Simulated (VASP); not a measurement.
FeO (Wuestite):

```xyz
2
Lattice="0.0000 2.0587 2.0587 2.0587 0.0000 2.0587 2.0587 2.0587 0.0000" Properties=species:S:1:pos:R:3 pbc="T T T"
Fe    0.0000    0.0000    0.0000
O     2.0587    2.0587    2.0587
```

This cell differs from its parent crystal: volume scaled by 1.020.

Base run:

- Program: VASP 6.6.1
- Functional: PBE
- Potentials or basis: VASP PAW PBE potentials, release 64 (Fe, O)
- Cutoff: 520 eV
- k mesh: 14 × 14 × 14
- Occupations: gaussian, width 0.05 eV
- Spin: no spin polarisation

Its results: band gap on the k mesh zero (band 7 reaches 7.19 eV, above the bottom of band 8 at 6.14 eV); pressure -3.5 GPa.

Question: The run is repeated on the same cell with these changes: potentials or basis from VASP PAW PBE potentials, release 64 (Fe, O) to VASP PAW PBE potentials, release 64 (Fe_sv, O); cutoff from 520 eV to 600 eV; further incar settings from ALGO = Normal; EDIFF = 1e-07; NBANDS = 14 to ALGO = Normal; EDIFF = 1e-06; NBANDS = 18; valence electrons from 14 to 22. What comes out?

Answer: Band gap on the k mesh zero (band 11 reaches 11.31 eV, above the bottom of band 12 at 10.25 eV); pressure -7.0 GPa.

Caveats: the run has no spin polarisation; semilocal functionals often make such compounds metallic where correlation or magnetic order opens a gap, which also shifts bond lengths.

Cost: of two timed runs behind this (PBE single point; inputs of 2 atoms), the shorter took 24 s of wall time and the longer 82 s, on one MPI rank of AMD EPYC 7R43 (Zen 3). Launch command: `mpirun -np 1 vasp_std > vasp.out`. The hosts were shared with other jobs, which can slow a run.
